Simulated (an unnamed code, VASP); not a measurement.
# Two plane-wave programs on P

Contents of INCAR:

```
SYSTEM = P
PREC = Accurate ; ENCUT = 520
EDIFF = 1E-6 ; ISMEAR = 0
SIGMA = 0.1 ; LREAL = .False.
LASPH = .True. ; NELM = 100
ALGO = Normal ; ISIF = 2
LWAVE = .False. ; LCHARG = .False.
GGA = PE ; NBANDS = 30
```

File KPOINTS:

```
regular mesh
0
Gamma
  4 4 4
  0 0 0
```

POSCAR

```
P
1.0
   -3.4433857600      3.4433857600      2.8412167200
    3.4433857600     -3.4433857600      2.8412167200
    3.4433857600      3.4433857600     -2.8412167200
P
8
Direct
    0.5385858800      0.0385858800      0.2035503400
    0.8350355400      0.3350355400      0.7964496600
    0.0385858800      0.8350355400      0.5000000000
    0.3350355400      0.5385858800      0.5000000000
    0.6649644600      0.4614141200      0.5000000000
    0.9614141200      0.1649644600      0.5000000000
    0.1649644600      0.6649644600      0.2035503400
    0.4614141200      0.9614141200      0.7964496600
```

Input for the unnamed code:

```yaml
crystal:
  lattice:
    - [-3.44338576, 3.44338576, 2.84121672]
    - [3.44338576, -3.44338576, 2.84121672]
    - [3.44338576, 3.44338576, -2.84121672]
  atoms:
    - { symbol: P, position: [0.53858588, 0.03858588, 0.20355034] }
    - { symbol: P, position: [0.83503554, 0.33503554, 0.79644966] }
    - { symbol: P, position: [0.03858588, 0.83503554, 0.5] }
    - { symbol: P, position: [0.33503554, 0.53858588, 0.5] }
    - { symbol: P, position: [0.66496446, 0.46141412, 0.5] }
    - { symbol: P, position: [0.96141412, 0.16496446, 0.5] }
    - { symbol: P, position: [0.16496446, 0.66496446, 0.20355034] }
    - { symbol: P, position: [0.46141412, 0.96141412, 0.79644966] }
basis:
  ecutwfc: 420
kpoints:
  mp_grid: { grid: [4, 4, 4] }
hamiltonian:
  xc: pbe
scf:
  occupations: { method: gaussian, width: 0.1 }
  lower_state_search: "off"
output:
  forces: true
  stress: true
  eigenvalues: true
```

Alike in both runs: task single point; functional PBE; k mesh 4 × 4 × 4; occupations gaussian, width 0.1 eV; no spin polarisation.

```csv
,VASP,unnamed code
version,VASP 6.6.1,unnamed code
potentials or method,"VASP PAW PBE potentials, release 64 (P)","scalar-relativistic, plane waves, PAW"
plane-wave cutoff (eV),520,420
valence electrons in the cell,40,40
```

|  | VASP | unnamed code | unnamed code less VASP |
| --- | --- | --- | --- |
| gap on the k mesh at the Fermi level (eV) | none | none | - |
| pressure (GPa) | 22.3 | 22.8 | +0.45 |
| traceless stress, the component that is largest in VASP (GPa) | -5.75 | -5.69 | +0.060 |
| rms of the force components (eV/Å) | 0.642 | 0.646 | +0.0041 |

Atom by atom the forces differ by 0.006 eV/Å (rms over components). A gap of «none» marks a metal or a gap that the smearing closes.

How long it took:

- unnamed code: 3.4 s of wall time on 1 thread of an Arm Neoverse V1, started by `dft run input.yaml --threads 1 --pin off --max-ram 2560MiB --backend cpu --events-out ev --progress --plain --runs-dir out`.

Each time is that of a single run on a shared host, so it is rough. A run may also have computed things that aren't shown. The unnamed code was a development build. These times show the scale of the cost.
